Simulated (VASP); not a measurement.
# NaGa3 (P1) in VASP: further runs, part 2 of 2

VASP 6.6.1. The steps go on from the part before.

### 5 Single point, LDA

This run uses another cell than the first one, of 19.47 Å³/atom.

INCAR reads:

```
ALGO = Normal
EDIFF = 1E-6
ENCUT = 520
ISIF = 2
ISMEAR = 1
LASPH = T
LCHARG = T
LELF = T
LREAL = F
LVHAR = T
LWAVE = F
NBANDS = 31
NELM = 60
PREC = Accurate
SIGMA = 0.1
```

KPOINTS reads:

```
k-points
0
Gamma
  4 4 4
```

POSCAR reads:

```
NaGa3
1.0
    4.2456200000      0.0009000000      0.0234600000
    0.0009000000      4.2683400000     -0.0636300000
    0.0234600000     -0.0636300000      4.2995000000
Na Ga
1 3
Direct
    0.0016551450      0.0021461264      0.9987394259
    0.9969000000      0.5002300000      0.5100200000
    0.5013800000      0.0047400000      0.5068800000
    0.4916200000      0.4950400000      0.9987700000
```

Potentials or basis: VASP PAW LDA potentials, release 64 (Na_pv, Ga_d).

The run is started by

```console
cat potpaw_LDA.64/Na_pv/POTCAR potpaw_LDA.64/Ga_d/POTCAR > POTCAR
mpirun -np 1 vasp_std > vasp.out
```

OUTCAR:

```text
EDIFF = 1E-6
   ENCUT = 520
   ISIF = 2
   ISMEAR = 1
   LASPH = T
   LREAL = F
   NELM = 60
   PREC = Accurate

 ion  position               nearest neighbor table
   1  0.002  0.002  0.999-
   2  0.997  0.500  0.510-
   3  0.501  0.005  0.507-
   4  0.492  0.495  0.999-

  LATTYP: Found a triclinic cell.
 ALAT       =     5.9684817375
 B/A-ratio  =     0.7152261725
 C/A-ratio  =     0.7113509093
 COS(alpha) =     0.0003404210
 COS(beta)  =     0.0081522756
 COS(gamma) =     0.6938295456

  Lattice vectors:

 A1 = (  -0.0243600000,  -4.2047100000,  -4.2358700000)
 A2 = (  -0.0009000000,  -4.2683400000,   0.0636300000)
 A3 = (  -4.2456200000,  -0.0009000000,  -0.0234600000)

Analysis of symmetry for initial positions (statically):
=====================================================================
 Subroutine PRICEL returns:
 Original cell was already a primitive cell.

 Routine SETGRP: Setting up the symmetry group for a
[... 168 lines left out ...]
  free energy    TOTEN  =       -12.21131046 eV

  energy without entropy =      -12.21191078  energy(sigma->0) =      -12.21151057

 E-fermi :   4.0611     XC(G=0): -10.5937

 val. band max:        4.0542236211   @ k =   0.0000   0.0000   0.5000
 cond. band min:       4.1258159671   @ k =   0.0000   0.0000   0.5000
 fundamental gap:      0.0715923460
 Fermi energy:         4.0610784859

 k-point     1 :       0.0000    0.0000    0.0000
  band No.  band energies     occupation
      1     -19.7542      2.00000
      2     -19.7523      2.00000
      3     -19.7494      2.00000
      4     -10.8662      2.00000
      5     -10.8616      2.00000
      6     -10.8594      2.00000
[... 805 lines left out ...]
     30      11.1463      0.00000
     31      12.2631      0.00000

 [... further k-points ...]

------------------------ aborting loop because EDIFF is reached ----------------------------------------

  FORCE on cell =-STRESS in cart. coord.  units (eV):
  Direction    XX          YY          ZZ          XY          YZ          ZX
  --------------------------------------------------------------------------------------
  -------------------------------------------------------------------------------------
  Total       -1.4361233     -1.1247412     -1.0986784     -0.0035248      0.4611056     -0.1786116
  in kB      -29.5388236    -23.1341781    -22.5981068     -0.0724997      9.4842251     -3.6737636
  external PRESSURE =     -25.0903695 kB  Pullay stress =       0.0000000 kB

 VOLUME and BASIS-vectors are now :
 -----------------------------------------------------------------------------
  energy-cutoff  :      520.00
  volume of cell :       77.89
      direct lattice vectors                 reciprocal lattice vectors
     4.245620000  0.000900000  0.023460000     0.235543981 -0.000068840 -0.001286252
     0.000900000  4.268340000 -0.063630000    -0.000068840  0.234334836  0.003468389
     0.023460000 -0.063630000  4.299500000    -0.001286252  0.003468389  0.232643533

 POSITION                                       TOTAL-FORCE (eV/Angst)
 -----------------------------------------------------------------------------------
      0.03046     -0.05439      4.29398        -0.069726     -0.057790      0.135889
      4.24487      2.10360      2.18439        -0.006980      0.025807     -0.133361
      2.14056     -0.01157      2.19079        -0.015172     -0.067413     -0.102433
      2.11111      2.04989      4.27425         0.091879      0.099397      0.099905
 -----------------------------------------------------------------------------------
    total drift:                                0.000048      0.000677      0.000951

  FREE ENERGIE OF THE ION-ELECTRON SYSTEM (eV)
  ---------------------------------------------------
  free  energy   TOTEN  =       -12.2113104625 eV

  energy  without entropy=      -12.2119107808  energy(sigma->0) =      -12.21151057
```

stdout:

```text
POSCAR found type information on POSCAR NaGa
 POSCAR found :  2 types and       4 ions
 scaLAPACK will be used
 LDA part: xc-table for (Slater(with rela. corr.)+CA(PZ))
 , standard interpolation
 POSCAR, INCAR and KPOINTS ok, starting setup
 FFT: planning ... GRIDC
 FFT: planning ... GRID_SOFT
 FFT: planning ... GRID
 WAVECAR not read
 entering main loop
```

Wall time 47 s (1 thread of Intel Xeon Platinum 8259CL at 2.50GHz (Skylake/Cascade Lake), shared host); peak memory 0.19 GiB.

Results:

```
Free energy            : -12.2113 eV
Pressure               : -2.5 GPa
Largest force          : 0.168 eV/Å
Band gap on the k mesh : zero (bands 23 and 24 overlap by 4.26 eV)
```

Forces in eV/Å, atoms in the order of the input:
```
Na  -0.070 -0.058  0.136
Ga  -0.007  0.026 -0.133
Ga  -0.015 -0.067 -0.102
Ga   0.092  0.099  0.100
```

Caveat: the k points lie up to 0.37 Å⁻¹ apart, too coarse for converged energies and pressures of a metal.

### 6 Single point, LDA

This run uses another cell than the first one, of 19.47 Å³/atom.

INCAR reads:

```
SYSTEM = NaGa3
ALGO = Normal
EDIFF = 1E-7
ENCUT = 520
ISIF = 2
ISMEAR = 1
LASPH = .True.
LCHARG = .True.
LELF = .True.
LREAL = .False.
LVHAR = .True.
LWAVE = .False.
NBANDS = 31
NELM = 100
PREC = Accurate
SIGMA = 0.1
```

KPOINTS reads:

```
k-points
0
Gamma
  4 4 4
  0 0 0
```

POSCAR, as its differences from that of step 5:

```diff
@@ -8,3 +8,3 @@
 Direct
-    0.0016551450      0.0021461264      0.9987394259
+    0.0016294200      0.0022154942      1.0033922965
     0.9969000000      0.5002300000      0.5100200000
```

Potentials or basis: VASP PAW LDA potentials, release 64 (Na_pv, Ga_d).

The run is started by

```console
cat potpaw_LDA.64/Na_pv/POTCAR potpaw_LDA.64/Ga_d/POTCAR > POTCAR
mpirun -np 1 vasp_std > vasp.out
```

It took 50 s on 1 thread of Intel Xeon Platinum 8259CL at 2.50GHz (Skylake/Cascade Lake), shared host; peak memory 0.19 GiB.

The run converged. Its results:

```yaml
Free_energy: -12.2134 eV
Pressure: -2.5 GPa
Largest_force: 0.164 eV/Å
Band_gap_on_the_k_mesh: zero (bands 23 and 24 overlap by 4.27 eV)
```

Forces on the atoms (eV/Å):
```
Na  -0.068 -0.063  0.077
Ga  -0.007  0.031 -0.100
Ga  -0.017 -0.068 -0.069
Ga   0.092  0.099  0.092
```

Stress tensor (GPa, compression positive):
```
-2.98 -0.01 -0.37
-0.01 -2.35  0.95
-0.37  0.95 -2.28
```

Levels at points of the mesh, in eV from the Fermi level:
| k point | band 21 | band 22 | band 23 | band 24 | band 25 | band 26 |
| --- | --- | --- | --- | --- | --- | --- |
| (0.00, 0.00, 0.00) | -2.25 | -1.44 | -1.30 | -1.26 | 3.24 | 4.78 |
| (0.50, 0.00, 0.00) | -1.58 | -0.09 | 0.16 | 1.61 | 1.77 | 1.81 |
| (0.00, 0.50, 0.00) | -1.57 | -0.06 | 0.12 | 1.66 | 1.75 | 1.87 |
| (0.50, 0.50, 0.00) | -5.85 | -3.02 | 1.72 | 2.07 | 2.25 | 2.40 |
| (0.00, 0.00, 0.50) | -1.52 | -0.01 | 0.07 | 1.67 | 1.81 | 1.91 |
| (0.50, 0.00, 0.50) | -5.84 | -3.01 | 1.83 | 2.14 | 2.28 | 2.45 |
| (0.00, 0.50, 0.50) | -5.76 | -3.02 | 2.00 | 2.11 | 2.36 | 2.48 |
| (0.50, 0.50, 0.50) | -4.66 | -3.60 | -2.40 | -2.27 | -2.20 | 2.54 |

Caveat: the k points lie up to 0.37 Å⁻¹ apart, too coarse for converged energies and pressures of a metal.

### 7 Single point, LDA

This run uses another cell than the first one, of 19.57 Å³/atom.

INCAR reads:

```
  PREC = Accurate
  ENCUT = 520
  EDIFF = 1E-6
  ISMEAR = 1
  SIGMA = 0.1
  LREAL = False
  LASPH = True
  NELM = 60
  ALGO = Normal
  ISIF = 2
  LWAVE = False
  LCHARG = True
  LELF = True
  LVHAR = True
  NBANDS = 31
```

KPOINTS reads:

```
Automatic mesh
0
Gamma
  4 4 4
```

POSCAR reads:

```
NaGa3
1.0
    4.2526842726      0.0009014975      0.0234990350
    0.0009014975      4.2754420763     -0.0637358737
    0.0234990350     -0.0637358737      4.3066539233
Na Ga
1 3
Direct
    0.0016500000      0.0021600000      0.9996700000
    0.9969000000      0.5002300000      0.5100200000
    0.5013800000      0.0047400000      0.5068800000
    0.4916200000      0.4950400000      0.9987700000
```

The run is started by

```console
cat potpaw_LDA.64/Na_pv/POTCAR potpaw_LDA.64/Ga_d/POTCAR > POTCAR
mpirun -np 1 vasp_std > vasp.out
```

Wall time 44 s (1 thread of Intel Xeon Platinum 8259CL at 2.50GHz (Skylake/Cascade Lake), shared host); peak memory 0.2 GiB.

It converged, with:

```yaml
Free_energy: -12.2055 eV
Pressure: -2.6 GPa
Largest_force: 0.165 eV/Å
Band_gap_on_the_k_mesh: zero (bands 23 and 24 overlap by 4.24 eV)
```

Forces on the atoms (eV/Å):
```
Na  -0.068 -0.058  0.123
Ga  -0.007  0.026 -0.125
Ga  -0.016 -0.066 -0.095
Ga   0.091  0.098  0.097
```

Stress tensor (GPa, compression positive):
```
-3.02 -0.01 -0.37
-0.01 -2.48  0.98
-0.37  0.98 -2.43
```

Levels at points of the mesh, in eV from the Fermi level:
```
           k point  band 21  band 22  band 23  band 24  band 25  band 26
(0.00, 0.00, 0.00)    -2.27    -1.43    -1.29    -1.25     3.23     4.76
(0.50, 0.00, 0.00)    -1.60    -0.08     0.16     1.61     1.77     1.81
(0.00, 0.50, 0.00)    -1.58    -0.05     0.12     1.66     1.76     1.87
(0.50, 0.50, 0.00)    -5.84    -3.00     1.71     2.07     2.25     2.39
(0.00, 0.00, 0.50)    -1.54     0.00     0.07     1.67     1.81     1.91
(0.50, 0.00, 0.50)    -5.83    -3.00     1.82     2.14     2.28     2.45
(0.00, 0.50, 0.50)    -5.75    -3.00     1.99     2.10     2.36     2.48
(0.50, 0.50, 0.50)    -4.65    -3.58    -2.38    -2.25    -2.18     2.53
```

Caveat: the k points lie up to 0.37 Å⁻¹ apart, too coarse for converged energies and pressures of a metal.

### 8 Summary

```csv
cell,gap on the mesh (eV),pressure (GPa),largest force (eV/Å)
"a = 4.239, b = 4.262, c = 4.293 Å, angles 91.7, 89.4, 90.0°, 4 atoms, atomic positions A",none,-2.3,0.17
"a = 4.246, b = 4.269, c = 4.300 Å, angles 91.7, 89.4, 90.0°, 4 atoms, atomic positions A",none,-2.5,0.17
"a = 4.246, b = 4.269, c = 4.300 Å, angles 91.7, 89.4, 90.0°, 4 atoms, atomic positions B",none,-2.5,0.17
"a = 4.246, b = 4.269, c = 4.300 Å, angles 91.7, 89.4, 90.0°, 4 atoms, atomic positions C",none,-2.5,0.17
"a = 4.246, b = 4.269, c = 4.300 Å, angles 91.7, 89.4, 90.0°, 4 atoms, atomic positions D",none,-2.5,0.16
"a = 4.253, b = 4.276, c = 4.307 Å, angles 91.7, 89.4, 90.0°, 4 atoms, atomic positions A",none,-2.6,0.17
```

Alike in all rows: task single point; level LDA; potentials or basis VASP PAW LDA potentials, release 64 (Na_pv, Ga_d); no spin polarisation; k mesh 4 × 4 × 4; cutoff (eV) 520; smearing methfessel-paxton 0.1 eV.

Caveats: all runs use coarse meshes.

Total energies depend on the potentials used, so only differences within one code and one set of settings carry meaning.

The gap in the log of VASP goes by the Fermi energy; the results here count the filled bands.